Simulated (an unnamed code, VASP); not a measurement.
Na2S in VASP and in the unnamed code

INCAR

```
SYSTEM = Na2S
PREC = Accurate ; ENCUT = 500
EDIFF = 1E-6 ; ISMEAR = 0
SIGMA = 0.05 ; LREAL = .FALSE.
LASPH = .TRUE. ; NELM = 120
ALGO = Normal ; ISIF = 2
LWAVE = .FALSE. ; LCHARG = .FALSE.
GGA = PE ; NBANDS = 17
GGA_COMPAT = .FALSE.
```

Contents of KPOINTS:

```
regular mesh
0
G
  6 6 6
  0 0 0
```

The input POSCAR:

```
Na2S
1.0
    0.0000000000      3.0019600000      3.1324800000
    3.0019600000      0.0000000000      3.1324800000
    3.0019600000      3.0019600000      0.0000000000
Na S
2 1
Direct
    0.2500000000      0.2500000000      0.2500000000
    0.7500000000      0.7500000000      0.7500000000
    0.0000000000      0.0000000000      0.0000000000
```

Input for the unnamed code:

```yaml
crystal:
  lattice:
    - [0.0, 3.00196, 3.13248]
    - [3.00196, 0.0, 3.13248]
    - [3.00196, 3.00196, 0.0]
  atoms:
    - { symbol: Na, position: [0.25, 0.25, 0.25] }
    - { symbol: Na, position: [0.75, 0.75, 0.75] }
    - { symbol: S, position: [0.0, 0.0, 0.0] }
basis:
  ecutwfc: 420
kpoints:
  mp_grid: { grid: [6, 6, 6] }
hamiltonian:
  xc: pbe
scf:
  occupations: { method: gaussian, width: 0.05 }
output:
  forces: true
  stress: true
  eigenvalues: true
```

Change from the starting cell: strain -0.080 along x and y, -0.040 along z, atoms carried along.

Alike in both runs: task single point; functional PBE; k mesh 6 × 6 × 6; occupations gaussian, width 0.05 eV; no spin polarisation.

|  | VASP | unnamed code |
| --- | --- | --- |
| version | VASP 6.6.1 | unnamed code |
| potentials or method | VASP PAW PBE potentials, release 64 (Na_pv, S) | scalar-relativistic, plane waves, PAW |
| plane-wave cutoff (eV) | 500 | 420 |
| valence electrons in the cell | 20 | 24 |

The unnamed code gave:

| Item | Value |
| --- | --- |
| gap on the k mesh at the Fermi level (eV) | 3.24 |
| least direct gap on the mesh (eV) | 3.24 |
| pressure (GPa) | 10.3 |
| traceless stress, the component that is largest in VASP (GPa) | -1.11 |

Q: What did VASP give for the same quantities?

A: gap on the k mesh at the Fermi level (eV): 3.24; least direct gap on the mesh (eV): 3.24; pressure (GPa): 10.4; traceless stress, the component that is largest in VASP (GPa): -1.11.

VASP's potentials hold 20 valence electrons a cell and the unnamed code's 24, so a difference there can come from the potentials and not from the codes.

Run times:

|  | VASP | unnamed code |
| --- | --- | --- |
| wall time | not given | 1.3 s |
| run on | 1 core | 1 thread |
| processor | Intel Xeon 8259CL | Arm Neoverse V2 |
| launch command | `mpirun -np 1 vasp_std > vasp.out` | `dft run input.yaml --threads 1 --pin off --max-ram 2560MiB --backend cpu --events-out ev --progress --plain --runs-dir out` |

Each run was timed once on a host shared with other jobs, which can slow it. A run may also have computed things that aren't shown. The unnamed code was a development build. These times show the scale of the cost.
